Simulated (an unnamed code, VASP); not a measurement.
## Two plane-wave programs on CdS

The input POSCAR:

```
CdS
1.0
    0.0000000000      2.9165000000      2.9165000000
    2.9165000000      0.0000000000      2.9165000000
    2.9165000000      2.9165000000      0.0000000000
Cd S
1 1
Direct
    0.0000000000      0.0000000000      0.0000000000
    0.7500000000      0.7500000000      0.7500000000
```

INCAR.step1

```
SYSTEM = CdS
  PREC = Accurate
  ENCUT = 600
  ISMEAR = -1
  SIGMA = 0.08
  LREAL = .False.
  LASPH = .True.
  NELM = 60
  GGA = PE
  ALGO = Normal
  EDIFF = 1E-4
  LWAVE = .True.
  LCHARG = .False.
```

The input INCAR.step2:

```
SYSTEM = CdS
  PREC = Accurate
  ENCUT = 600
  EDIFF = 1E-6
  ISMEAR = -1
  SIGMA = 0.08
  LREAL = .False.
  LASPH = .True.
  NELM = 60
  ALGO = Normal
  ISIF = 3
  LWAVE = .False.
  LCHARG = .False.
  METAGGA = R2SCAN
  LMIXTAU = .True.
  IBRION = 2
  NSW = 100
  EDIFFG = -0.002
  ISTART = 1
```

File KPOINTS:

```
regular mesh
0
Gamma
  14 14 14
  0 0 0
```

Input for the unnamed code:

```yaml
crystal:
  lattice:
    - [0.0, 2.9165, 2.9165]
    - [2.9165, 0.0, 2.9165]
    - [2.9165, 2.9165, 0.0]
  atoms:
    - { symbol: Cd, position: [0.0, 0.0, 0.0] }
    - { symbol: S, position: [0.75, 0.75, 0.75] }
kpoints:
  mp_grid: { grid: [14, 14, 14] }
scf:
  occupations: { method: fermi_dirac, width: 0.08 }
hamiltonian:
  xc: r2scan
  pseudopotentials: { kind: paw }
relax:
  f_tol: 0.002
  max_steps: 80
  cell: {}
output:
  forces: true
  stress: true
  write_density: true
  write_potential: true
  elf: true
  volumetric_format: npy
```

Alike in both runs: task relaxation of cell and atoms; functional r2SCAN; k mesh 14 × 14 × 14; occupations fermi-dirac, width 0.08 eV; no spin polarisation.

|  | VASP | unnamed code |
| --- | --- | --- |
| version | VASP 6.6.1 | unnamed code |
| potentials or method | VASP PAW PBE potentials, release 64 (Cd, S) | PAW with the unnamed code's default frozen-core files, scalar-relativistic |
| plane-wave cutoff (eV) | 600 | 500 |
| valence electrons in the cell | 18 | 26 |

```tsv
	VASP	unnamed code	unnamed code less VASP
relaxed volume (Å³/atom)	25.49	25.39	-0.100
relaxed length of the cell vector where the two differ most in proportion (Å)	4.162	4.157	-0.0054
```

VASP's potentials were made for PBE, not for r2SCAN. VASP's potentials hold 18 valence electrons a cell and the unnamed code's 26, so a difference there can come from the potentials and not from the codes.

How long it took:

- unnamed code: 54 s of wall time on 1 thread of an Arm Neoverse V2, started by `dft run input.yaml --threads 1 --pin off --max-ram 3072MiB --backend cpu --events-out ev --progress --plain --runs-dir out`.

Each time is that of a single run on a shared host, so it is rough. The unnamed code's time covers its whole relaxation, of 3 steps. The unnamed code was a development build.
